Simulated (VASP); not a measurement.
# Mg32Si13Ge3 (P1) in VASP: a series of runs

The runs below take Mg32Si13Ge3 through single point, relaxation of volume and atoms at fixed shape, with PBEsol, r2SCAN.

Program: VASP 6.6.1. These are calculated values, not measurements. Logs are shortened: lines on timing, memory, paths and dates and some standing lists are left out, and cuts for length are marked.

### Step 1. The cell of the first run

The typed cell holds 96 atoms: a = 12.664 Å, b = 12.664 Å, c = 12.664 Å, α = 90.00°, β = 90.00°, γ = 90.00°.

### Step 2. Single point, PBEsol

The input, INCAR:

```
ALGO = Normal
EDIFF = 1E-6
ENCUT = 550
GGA = PS
GGA_COMPAT = False
ISIF = 2
ISMEAR = -1
ISYM = -1
LASPH = True
LCHARG = True
LELF = True
LREAL = Auto
LVHAR = True
LWAVE = False
NBANDS = 212
NELM = 120
PREC = Accurate
SIGMA = 0.05
```

The input, KPOINTS:

```
explicit points
1
Reciprocal
  0.25000000   0.25000000   0.25000000 1
```

The input, POSCAR:

```
Mg32Si13Ge3
1.0
   12.6638752148      0.0000000000      0.0000000000
    0.0000000000     12.6638752148      0.0000000000
    0.0000000000      0.0000000000     12.6638752148
Mg Si Ge
64 26 6
Direct
    0.3758280000      0.1256270000      0.1249110000
    0.3755710000      0.1255180000      0.6246110000
    0.3754540000      0.6252220000      0.1250750000
    0.3755740000      0.6255690000      0.6246790000
    0.8753330000      0.1248510000      0.1250850000
    0.8755560000      0.1254880000      0.6248350000
    0.8756490000      0.6252720000      0.1246010000
    0.8756880000      0.6256990000      0.6246110000
    0.1254420000      0.3752330000      0.1252150000
    0.1250510000      0.3749490000      0.6248400000
    0.1248600000      0.8746320000      0.1246720000
    0.1251710000      0.8749210000      0.6245870000
    0.6249990000      0.3748720000      0.1246520000
    0.6250190000      0.3748480000      0.6247060000
    0.6256690000      0.8753050000      0.1249320000
    0.6252530000      0.8751040000      0.6246820000
    0.1251430000      0.1253710000      0.3751890000
    0.1250530000      0.1256070000      0.8753500000
    0.1255210000      0.6249220000      0.3748240000
    0.1250180000      0.6254980000      0.8752130000
    0.6255420000      0.1251140000      0.3749040000
    0.6249750000      0.1254410000      0.8753830000
    0.6251340000      0.6253960000      0.3749920000
    0.6251110000      0.6255840000      0.8750400000
    0.1251090000      0.1250220000      0.1245460000
    0.1246250000      0.1255680000      0.6246300000
    0.1254370000      0.6247800000      0.1248350000
    0.1250590000      0.6253720000      0.6244220000
    0.6253030000      0.1249970000      0.1251770000
    0.6249160000      0.1254060000      0.6245710000
    0.6250880000      0.6254010000      0.1244280000
    0.6249280000      0.6255400000      0.6243650000
    0.3752520000      0.3753440000      0.3750230000
    0.3755380000      0.3749260000      0.8753380000
    0.3756830000      0.8749610000      0.3752530000
    0.3756160000      0.8749160000      0.8752040000
    0.8758480000      0.3747080000      0.3750470000
    0.8754520000      0.3749380000      0.8752470000
    0.8752550000      0.8750670000      0.3747740000
    0.8755040000      0.8748260000      0.8750850000
    0.3752860000      0.3754620000      0.1249640000
    0.3753430000      0.3749360000      0.6245340000
    0.3755160000      0.8749160000      0.1245730000
    0.3756250000      0.8748650000      0.6245170000
    0.8755570000      0.3745640000      0.1244880000
    0.8755220000      0.3748940000      0.6244220000
    0.8751860000      0.8750790000      0.1247830000
    0.8754480000      0.8749880000      0.6244630000
    0.3755990000      0.1254520000      0.3749870000
    0.3754510000      0.1252580000      0.8750970000
    0.3753490000      0.6250130000      0.3746570000
    0.3753190000      0.6253010000      0.8749680000
    0.8752760000      0.1249760000      0.3747170000
    0.8754060000      0.1252840000      0.8751780000
    0.8755480000      0.6252280000      0.3749760000
    0.8755870000      0.6254770000      0.8749330000
    0.1253730000      0.3751280000      0.3747730000
    0.1250460000      0.3748910000      0.8753210000
    0.1248810000      0.8745980000      0.3749340000
    0.1249320000      0.8747970000      0.8749530000
    0.6251290000      0.3748750000      0.3751720000
    0.6247980000      0.3748360000      0.8751560000
    0.6253360000      0.8752150000      0.3748050000
    0.6250730000      0.8749990000      0.8751360000
    0.0001730000      0.0000310000      0.9998420000
    0.0001780000      0.0000980000      0.4998500000
    0.0002630000      0.5000810000      0.9999460000
    0.0003770000      0.5000660000      0.4997200000
    0.5004010000      0.0001500000      0.0000620000
    0.5004170000      0.0002160000      0.4997240000
    0.5003140000      0.5002210000      0.9999290000
    0.5002600000      0.5001380000      0.4999110000
    0.2503950000      0.2502230000      0.0001200000
    0.2501800000      0.2501140000      0.4998860000
    0.2503170000      0.7499870000      0.9999830000
    0.2503850000      0.7500320000      0.4997760000
    0.7502750000      0.2499300000      0.0000720000
    0.7504230000      0.2500230000      0.4999020000
    0.7504500000      0.7501210000      0.9998300000
    0.7502900000      0.7501740000      0.4996800000
    0.2503680000      0.5001340000      0.2499060000
    0.7504030000      0.0000740000      0.2499920000
    0.0004630000      0.2500390000      0.2498070000
    0.0001180000      0.2502490000      0.7500350000
    0.0002420000      0.7499770000      0.2497900000
    0.0003320000      0.7501420000      0.7496560000
    0.5003240000      0.2503810000      0.2500390000
    0.5002080000      0.2501090000      0.7498290000
    0.5004890000      0.7502300000      0.2497710000
    0.5003150000      0.7503360000      0.7499160000
    0.2503150000      0.9999700000      0.2498390000
    0.2501430000      0.0001730000      0.7498220000
    0.2501620000      0.5001540000      0.7499340000
    0.7502240000      0.0002000000      0.7498690000
    0.7503600000      0.5000060000      0.2497640000
    0.7502540000      0.5001650000      0.7498320000
```

Potentials or basis: VASP PAW PBE potentials, release 64 (Mg, Si, Ge_d).

Started as:

```console
> cat potpaw_PBE.64/Mg/POTCAR potpaw_PBE.64/Si/POTCAR potpaw_PBE.64/Ge_d/POTCAR > POTCAR
> mpirun -np 1 vasp_std > vasp.out
```

OUTCAR:

```text
EDIFF = 1E-6
   ENCUT = 550
   GGA = PS
   ISIF = 2
   ISMEAR = -1
   ISYM = -1
   LASPH = True
   LREAL = Auto
   NELM = 120
   PREC = Accurate

 ion  position               nearest neighbor table
   1  0.376  0.126  0.125-  87 2.74  73 2.74  69 2.74  91 2.75  29 3.16  50 3.16  41 3.16  49 3.17
                            43 3.17  25 3.18
   2  0.376  0.126  0.625-  88 2.74  74 2.74  70 2.74  92 2.75  30 3.16  42 3.16  49 3.16  50 3.17
                            44 3.17  26 3.18
   3  0.375  0.625  0.125-  89 2.74  75 2.74  81 2.74  71 2.74  51 3.16  31 3.16  43 3.16  41 3.16
                            27 3.17  52 3.17
   4  0.376  0.626  0.625-  76 2.74  90 2.74  72 2.74  93 2.75  44 3.16  32 3.16  51 3.17  52 3.17
                            28 3.17  42 3.17
   5  0.875  0.125  0.125-  82 2.74  65 2.74  83 2.74  77 2.74  53 3.16  45 3.16  47 3.16  25 3.16
                            54 3.16  29 3.17
   6  0.876  0.125  0.625-  84 2.74  78 2.74  66 2.74  94 2.75  26 3.15  46 3.16  53 3.17  54 3.17
                            48 3.17  30 3.17
   7  0.876  0.625  0.125-  67 2.74  85 2.74  79 2.74  95 2.75  56 3.16  27 3.16  47 3.16  55 3.17
                            31 3.17  45 3.17
   8  0.876  0.626  0.625-  86 2.74  80 2.74  68 2.74  96 2.75  48 3.16  28 3.16  55 3.16  56 3.17
                            32 3.18  46 3.18
   9  0.125  0.375  0.125-  81 2.74  83 2.74  73 2.74  67 2.74  27 3.16  57 3.16  41 3.16  45 3.16
                            58 3.16  25 3.17
  10  0.125  0.375  0.625-  84 2.74  68 2.74  74 2.74  93 2.74  26 3.16  46 3.16  57 3.17  42 3.17
                            28 3.17  58 3.17
  11  0.125  0.875  0.125-  85 2.74  75 2.74  65 2.74  91 2.75  47 3.16  60 3.16  27 3.16  59 3.17
                            25 3.17  43 3.17
[... 164 lines left out ...]
  94  0.750  0.000  0.750-  16 2.74  54 2.75  64 2.75   6 2.75  30 2.75  48 2.75  40 2.75  22 2.75

  95  0.750  0.500  0.250-  13 2.75  55 2.75   7 2.75  61 2.75  23 2.75  45 2.75  31 2.75  37 2.75

  96  0.750  0.500  0.750-  14 2.75  56 2.75  24 2.75  38 2.75  46 2.75  62 2.75  32 2.75   8 2.75

IMPORTANT INFORMATION: All symmetrisations will be switched off!
NOSYMM: (Re-)initialisation of all symmetry stuff for point group C_1.

----------------------------------------------------------------------------------------

                                     Primitive cell

  volume of cell :    2030.9530

  direct lattice vectors                    reciprocal lattice vectors
    12.663875215  0.000000000  0.000000000     0.078964771  0.000000000  0.000000000
     0.000000000 12.663875215  0.000000000     0.000000000  0.078964771  0.000000000
     0.000000000  0.000000000 12.663875215     0.000000000  0.000000000  0.078964771

  length of vectors
    12.663875215 12.663875215 12.663875215     0.078964771  0.078964771  0.078964771

  position of ions in fractional coordinates (direct lattice)
     0.375828000  0.125627000  0.124911000
     0.375571000  0.125518000  0.624611000
     0.375454000  0.625222000  0.125075000
     0.375574000  0.625569000  0.624679000
     0.875333000  0.124851000  0.125085000
     0.875556000  0.125488000  0.624835000
[... 88 lines left out ...]
     0.750360000  0.500006000  0.249764000
     0.750254000  0.500165000  0.749832000

  ion indices of the primitive-cell ions
   primitive index   ion index
                 1           1
                 2           2
                 3           3
                 4           4
                 5           5
                 6           6
[... 88 lines left out ...]
                95          95
                96          96

----------------------------------------------------------------------------------------

 KPOINTS: explicit points

Read explicit list of k-points.

 Found      1 k-points:
   k-points           NKPTS =      1   k-points in BZ     NKDIM =      1   number of bands    NBANDS=    212
   number of dos      NEDOS =    301   number of ions     NIONS =     96
   total plane-waves  NPLWV = 941192
   dimension x,y,z NGX =    98 NGY =   98 NGZ =   98
   dimension x,y,z NGXF=   196 NGYF=  196 NGZF=  196
   ions per type =              64  26   6
   NGX,Y,Z   is equivalent  to a cutoff of  12.87, 12.87, 12.87 a.u.
   NGXF,Y,Z  is equivalent  to a cutoff of  25.73, 25.73, 25.73 a.u.
 SYSTEM =  unknown system
   PREC   = accura    normal or accurate (medium, high low for compatibility)
   ISTART =      0    job   : 0-new  1-cont  2-samecut
   ICHARG =      2    charge: 1-file 2-atom 10-const
   ISPIN  =      1    spin polarized calculation?
   LNONCOLLINEAR =      F non collinear calculations
   LSORBIT =      F    spin-orbit coupling
   LASPH  =      T    aspherical Exc in radial PAW
   ENCUT  =  550.0 eV  40.42 Ry    6.36 a.u.  24.22 24.22 24.22*2*pi/ulx,y,z
   NELM   =    120;   NELMIN=  2; NELMDL= -5     # of ELM steps
   EDIFF  = 0.1E-05   stopping-criterion for ELM
   LREAL  =      T    real-space projection
   EDIFFG = 0.1E-04   stopping-criterion for IOM
   NSW    =      0    number of steps for IOM
   IBRION =     -1    ionic relax: 0-MD 1-quasi-New 2-CG
   NFREE  =      0    steps in history (QN), initial steepest desc. (CG)
   ISIF   =      2    stress and relaxation
   ISYM   =     -1    0-nonsym 1-usesym 2-fastsym
   POTIM  = 0.5000    time-step for ionic-motion
   TEBEG  =    0.0;   TEEND  =   0.0 temperature during run
   PSTRESS=    0.0 pullay stress
   NELECT =     316.0000    total number of electrons
   NUPDOWN=      -1.0000    fix difference up-down
   EMIN   =  10.00;   EMAX   =-10.00  energy-range for DOS
   EFERMI =   0.00;   METHOD = LEGACY
   ISMEAR =    -1;   SIGMA  =   0.05  broadening in eV -4-tet -1-fermi 0-gaus
   EFERMI_NEDOS =   21; number of points for ismear=-14 and -15
   IALGO  =     38    algorithm
   IMIX   =      4    mixing-type and parameters
     AMIX     =   0.40;   BMIX     =  1.00
     AMIX_MAG =   1.60;   BMIX_MAG =  1.00
  volume/ion in A,a.u.               =      21.16       142.77
  Fermi-wavevector in a.u.,A,eV,Ry     =   0.880516  1.663934 10.548711  0.775308
  Thomas-Fermi vector in A             =   2.000887
   LORBIT       =      0    0 simple, 1 ext, 2 COOP (PROOUT), +10 PAW based schemes
   GGA     = PS    functional components
   LHFCALC =     F    Hartree Fock is set to
   AEXX    =    0.0000 exact exchange contribution
   IVDW    =     0    specifies the selected vdW correction
   LEPSILON=     F    determine dielectric tensor
   LRPA    =     F    only Hartree local field effects (RPA)
 non-spin polarized calculation
  energy-cutoff  :      550.00
  volume of cell :     2030.95
 maximum number of plane-waves:     59506
 NGX is ok and might be reduce to    96

 number of electron     316.0000064 magnetization

 Free energy of the ion-electron system (eV)
  ---------------------------------------------------
  ext. energy  EPLUGINS =         0.00000000
  ---------------------------------------------------
  free energy    TOTEN  =      -306.86334828 eV

  energy without entropy =     -306.85030114  energy(sigma->0) =     -306.85682471

 E-fermi :   3.7118     XC(G=0):  -8.9737

 val. band max:        3.4489510298   @ k =   0.2500   0.2500   0.2500
 cond. band min:       3.9555707576   @ k =   0.2500   0.2500   0.2500
 fundamental gap:      0.5066197279
 Fermi energy:         3.7118389686

 k-point     1 :       0.2500    0.2500    0.2500
  band No.  band energies     occupation
      1     -19.9808      2.00000
      2     -19.9801      2.00000
      3     -19.9723      2.00000
      4     -19.9722      2.00000
      5     -19.9704      2.00000
      6     -19.9702      2.00000
[... 162 lines left out ...]
    169       4.9335      0.00000
    170       4.9343      0.00000
 [bands above 170 left out]

------------------------ aborting loop because EDIFF is reached ----------------------------------------

  FORCE on cell =-STRESS in cart. coord.  units (eV):
  Direction    XX          YY          ZZ          XY          YZ          ZX
  --------------------------------------------------------------------------------------
  -------------------------------------------------------------------------------------
  Total       -0.3689336     -0.3675161     -0.3810227     -5.5163282     -5.5531569     -5.5796017
  in kB       -0.2910442     -0.2899260     -0.3005811     -4.3517187     -4.3807721     -4.4016339
  external PRESSURE =      -0.2938504 kB  Pullay stress =       0.0000000 kB

 VOLUME and BASIS-vectors are now :
 -----------------------------------------------------------------------------
  energy-cutoff  :      550.00
  volume of cell :     2030.95
      direct lattice vectors                 reciprocal lattice vectors
    12.663875215  0.000000000  0.000000000     0.078964771  0.000000000  0.000000000
     0.000000000 12.663875215  0.000000000     0.000000000  0.078964771  0.000000000
     0.000000000  0.000000000 12.663875215     0.000000000  0.000000000  0.078964771

 POSITION                                       TOTAL-FORCE (eV/Angst)
 -----------------------------------------------------------------------------------
      4.75944      1.59092      1.58186        -0.002683     -0.000175     -0.002102
      4.75618      1.58954      7.91000         0.000292     -0.000039      0.002478
      4.75470      7.91773      1.58393        -0.003868     -0.001149     -0.000343
      4.75622      7.92213      7.91086         0.003095     -0.005251      0.004025
     11.08511      1.58110      1.58406        -0.000094      0.005415      0.001023
     11.08793      1.58916      7.91283         0.000151     -0.001784     -0.002789
[... 88 lines left out ...]
      9.50247      6.33201      3.16298        -0.001249      0.000090      0.003853
      9.50112      6.33403      9.49578        -0.000531      0.002928     -0.002266
 -----------------------------------------------------------------------------------
    total drift:                               -0.010458      0.003756      0.000019

  FREE ENERGIE OF THE ION-ELECTRON SYSTEM (eV)
  ---------------------------------------------------
  free  energy   TOTEN  =      -306.8633482826 eV

  energy  without entropy=     -306.8503011419  energy(sigma->0) =     -306.85682471
```

It took 19 min on 1 thread of Intel Xeon Platinum 8488C (Sapphire Rapids), shared host; peak memory 1.8 GiB.

Results:

```yaml
Free_energy: -306.8633 eV
Pressure: 0.0 GPa
Largest_force: 0.015 eV/Å
```

Forces in eV/Å, atoms in the order of the input:
```
Mg  -0.003  0.000 -0.002
Mg   0.000  0.000  0.002
Mg  -0.004 -0.001  0.000
Mg   0.003 -0.005  0.004
Mg   0.000  0.005  0.001
Mg   0.000 -0.002 -0.003
Mg   0.005  0.004  0.005
Mg   0.000 -0.008 -0.002
Mg   0.007  0.003 -0.004
Mg   0.002  0.008 -0.002
Mg   0.012  0.009 -0.001
Mg  -0.001  0.007 -0.002
Mg   0.008  0.006  0.005
Mg   0.004  0.008  0.002
Mg   0.000  0.005  0.006
Mg  -0.002  0.001  0.000
Mg   0.003 -0.001  0.002
Mg   0.002  0.000 -0.001
Mg   0.003  0.006 -0.001
Mg   0.005 -0.002  0.002
Mg   0.004  0.004  0.001
Mg   0.008  0.003 -0.002
Mg   0.003  0.003  0.004
Mg   0.000  0.000  0.006
Mg  -0.006  0.004 -0.001
Mg   0.005 -0.012 -0.004
Mg  -0.004 -0.001  0.001
Mg  -0.003 -0.011 -0.001
Mg   0.003 -0.005 -0.005
Mg   0.001 -0.008 -0.002
Mg  -0.003 -0.007  0.001
Mg  -0.002 -0.009  0.003
Mg   0.000  0.004  0.000
Mg   0.003  0.007 -0.003
Mg   0.002  0.003 -0.004
Mg   0.002  0.006  0.007
Mg  -0.004  0.010  0.003
Mg   0.004  0.005  0.003
Mg   0.003  0.012  0.004
Mg   0.007  0.013  0.001
Mg  -0.008 -0.009 -0.001
Mg  -0.002 -0.003  0.002
Mg  -0.002 -0.006 -0.003
Mg  -0.005  0.000 -0.003
Mg  -0.004  0.000  0.002
Mg  -0.004 -0.001  0.002
Mg  -0.005 -0.001  0.003
Mg  -0.004 -0.003 -0.003
Mg  -0.007 -0.006  0.001
Mg  -0.002  0.000  0.001
Mg  -0.007 -0.004 -0.001
Mg   0.003 -0.004  0.004
Mg  -0.005 -0.009  0.001
Mg  -0.004 -0.005 -0.003
Mg  -0.003 -0.005 -0.002
Mg  -0.002 -0.013  0.000
Mg   0.002 -0.003 -0.002
Mg  -0.006 -0.001 -0.007
Mg  -0.001  0.003  0.002
Mg  -0.002 -0.003  0.004
Mg  -0.005 -0.004 -0.004
Mg   0.004 -0.005 -0.005
Mg   0.001 -0.002 -0.008
Mg  -0.005 -0.004 -0.003
Si   0.003 -0.001  0.003
Si   0.006  0.000 -0.007
Si   0.007  0.001 -0.002
Si   0.005  0.005  0.001
Si  -0.001  0.003 -0.002
Si   0.001  0.000  0.002
Si  -0.005  0.004 -0.003
Si   0.002  0.004 -0.006
Si  -0.001 -0.003 -0.002
Si   0.004  0.008 -0.005
Si  -0.002  0.003 -0.002
Si  -0.003  0.002 -0.003
Si  -0.005  0.002 -0.002
Si  -0.006  0.004 -0.006
Si  -0.007  0.003  0.002
Si   0.000  0.002  0.003
Si   0.001  0.001  0.001
Si  -0.004  0.000 -0.006
Si  -0.004 -0.005  0.001
Si   0.007 -0.001  0.000
Si   0.003 -0.002  0.003
Si  -0.001  0.004  0.009
Si   0.002 -0.010 -0.002
Si  -0.001  0.003  0.007
Si  -0.005 -0.002  0.005
Si   0.000 -0.007 -0.004
Ge  -0.001  0.004  0.004
Ge   0.007  0.002  0.002
Ge   0.006  0.000 -0.002
Ge   0.002  0.000  0.005
Ge  -0.001  0.000  0.004
Ge  -0.001  0.003 -0.002
```

Caveat: the PAW data sets were made with another functional, which shifts forces and pressure a little.

(Part 1 of 3 ends here.)
